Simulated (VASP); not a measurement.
# Sr4Ti4H3NO12 in VASP: a series of runs, part 2 of 2

VASP 6.6.1. Earlier steps stand in the parts before.

## 3. Single point, LDA

Input file INCAR:

```
SYSTEM = Sr4Ti4H3NO12
PREC = Accurate ; ENCUT = 520
EDIFF = 1E-7 ; ISMEAR = 0
SIGMA = 0.05 ; LREAL = Auto
LASPH = .TRUE. ; NELM = 100
ALGO = Normal ; ISIF = 2
LWAVE = .FALSE. ; LCHARG = .FALSE.
GGA = CA ; NBANDS = 102
```

Input file KPOINTS:

```
Automatic mesh
0
G
  2 2 1
  0 0 0
```

Input file POSCAR:

```
Sr4Ti4H3NO12
1.0
    5.5140190000      0.0000000000      0.0000000000
    0.0000000000      7.7980000000      0.0000000000
    0.0000000000      0.0000000000     17.1355140000
Sr Ti O N H
4 4 12 1 3
Direct
    0.4999999093      0.2500000000      0.0583583311
   -0.1087919719      0.2463139266      0.2621031385
    0.4999999093      0.7500000000      0.0583583311
   -0.1087361143      0.7501678636      0.2476735160
    0.0000000000      0.0000000000      0.0583583311
    0.4352522180      0.0000960503      0.2144621399
    0.0000000000      0.5000000000      0.0583583311
    0.4351620841      0.4992186458      0.2147745320
    0.3020890933      0.0005305206      0.0894995038
    0.7536045850     -0.0026624776      0.1197048422
    0.0000000000      0.2500000000      0.0583583311
    0.6434453708     -0.0070416774      0.2900939534
    0.1435961682     -0.0003576558      0.2522774047
    0.4798530799      0.2499435753      0.1901494755
    0.3022568475      0.4994057451      0.0894044381
    0.7536230833      0.5025859195      0.1196164294
    0.0000000000      0.7500000000      0.0583583311
    0.6435485623      0.5053765068      0.2908563466
    0.1428199649      0.4986864581      0.2524967153
    0.4671730366      0.7494361375      0.1882776321
   -0.0631312660      0.2982793024      0.4134753121
   -0.2476449573      0.3193388048      0.4099910280
   -0.0249204800      0.2421408053      0.4656798156
    0.0181916312      0.4154624263      0.4105384875
```

Potentials or basis: VASP PAW LDA potentials, release 64 (Sr_sv, Ti_sv, O, N, H).

On the command line:

```
$ cat potpaw_LDA.64/Sr_sv/POTCAR potpaw_LDA.64/Ti_sv/POTCAR potpaw_LDA.64/O/POTCAR potpaw_LDA.64/N/POTCAR potpaw_LDA.64/H/POTCAR > POTCAR
$ mpirun -np 1 vasp_std > vasp.out
```

OUTCAR:

```text
SYSTEM = Sr4Ti4H3NO12
   PREC = Accurate
   ENCUT = 520
   EDIFF = 1E-7
   ISMEAR = 0
   LREAL = Auto
   LASPH = .TRUE.
   NELM = 100
   ISIF = 2
   GGA = CA

 ion  position               nearest neighbor table
   1  0.500  0.250  0.058-  14 2.26  15 2.29   9 2.29  16 2.63  10 2.63  11 2.76  11 2.76   6 3.33
                             8 3.33   7 3.38   5 3.38   7 3.38   5 3.38   3 3.90   3 3.90   2 4.10
   2  0.891  0.246  0.262-  13 2.38  19 2.41  12 2.45  18 2.49  14 2.58  21 2.64  22 2.71  24 2.95
                            10 3.21  16 3.25   6 3.27   8 3.30  14 3.47  11 3.54   6 3.65   8 3.68
[... 649 lines left out ...]
  in kB       27.3855763      3.7036761      3.7707680      0.0785200      1.1310166     -1.0237024
  external PRESSURE =      11.6200068 kB  Pullay stress =       0.0000000 kB

 VOLUME and BASIS-vectors are now :
 -----------------------------------------------------------------------------
  energy-cutoff  :      520.00
  volume of cell :      736.80
      direct lattice vectors                 reciprocal lattice vectors
     5.514019000  0.000000000  0.000000000     0.181355922  0.000000000  0.000000000
     0.000000000  7.798000000  0.000000000     0.000000000  0.128238010  0.000000000
     0.000000000  0.000000000 17.135514000     0.000000000  0.000000000  0.058358331

 POSITION                                       TOTAL-FORCE (eV/Angst)
 -----------------------------------------------------------------------------------
      2.75701      1.94950      1.00000         0.615399     -0.000519      1.188634
      4.91414      1.92076      4.49127         0.057536     -0.006991     -0.023972
      2.75701      5.84850      1.00000         0.496763     -0.009310      0.933159
      4.91445      5.84981      4.24401         0.010210     -0.029010      0.056856
      0.00000      0.00000      1.00000        -0.232411      0.050820      1.400575
      2.39999      0.00075      3.67492         0.067655      0.003678     -0.221532
[... 16 lines left out ...]
      5.37661      1.88821      7.97966         0.085514     -0.142144      0.012201
      0.10031      3.23978      7.03479         0.150190      0.236030     -0.037127
 -----------------------------------------------------------------------------------
    total drift:                               -0.005076     -0.004214     -0.005639

  FREE ENERGIE OF THE ION-ELECTRON SYSTEM (eV)
  ---------------------------------------------------
  free  energy   TOTEN  =      -185.9961465481 eV

  energy  without entropy=     -185.9952150108  energy(sigma->0) =     -185.99568078
```

stdout:

```text
POSCAR found type information on POSCAR SrTiO N H
 POSCAR found :  5 types and      24 ions
 scaLAPACK will be used
 LDA part: xc-table for (Slater(with rela. corr.)+CA(PZ))
 , standard interpolation
 POSCAR, INCAR and KPOINTS ok, starting setup
 FFT: planning ... GRIDC
 FFT: planning ... GRID_SOFT
 FFT: planning ... GRID
 WAVECAR not read
 entering main loop
```

Run time: 11 min. Hardware: 1 thread of Intel Xeon Platinum 8488C (Sapphire Rapids), shared host; peak memory 0.66 GiB.

What came out:

| Property | Result |
| --- | --- |
| Free energy | -185.9961 eV |
| Largest force | 3.049 eV/Å |
| Band gap on the k mesh | 0.17 eV (least direct gap 0.27 eV) |

Forces on the atoms (eV/Å):
```
Sr   0.615 -0.001  1.189
Sr   0.058 -0.007 -0.024
Sr   0.497 -0.009  0.933
Sr   0.010 -0.029  0.057
Ti  -0.232  0.051  1.401
Ti   0.068  0.004 -0.222
Ti  -0.226 -0.055  1.386
Ti   0.064 -0.033 -0.147
O    0.095 -0.005  0.086
O   -0.150  0.012  0.207
O   -0.353 -0.009 -3.029
O    0.105  0.025  0.197
O   -0.117 -0.053  0.078
O   -0.056  0.000  0.063
O    0.081  0.002  0.112
O   -0.152 -0.011  0.218
O   -0.186  0.004 -3.004
O    0.108 -0.090  0.276
O   -0.096  0.012  0.172
O    0.019 -0.026  0.130
N   -0.520 -0.004 -0.171
H    0.134  0.128  0.117
H    0.086 -0.142  0.012
H    0.150  0.236 -0.037
```

Levels at points of the mesh, in eV from the valence-band top:
```tsv
k point	band 80	band 81	band 82	band 83	band 84	band 85	band 86	band 87	band 88	band 89
(0.00, 0.00, 0.00)	-0.67	-0.40	-0.17	-0.15	-0.11	0.17	0.76	1.54	2.22	2.65
(0.50, 0.00, 0.00)	-0.66	-0.30	-0.14	-0.11	-0.08	0.90	1.10	1.33	1.62	2.03
(0.00, 0.50, 0.00)	-0.77	-0.49	-0.43	-0.03	0.00	0.46	0.46	2.10	2.10	2.54
(0.50, 0.50, 0.00)	-0.54	-0.39	-0.33	-0.11	-0.05	0.86	0.86	1.76	1.77	2.21
```

Caveat: the k points lie up to 0.57 Å⁻¹ apart; there is no dipole correction, which matters where the two faces differ.
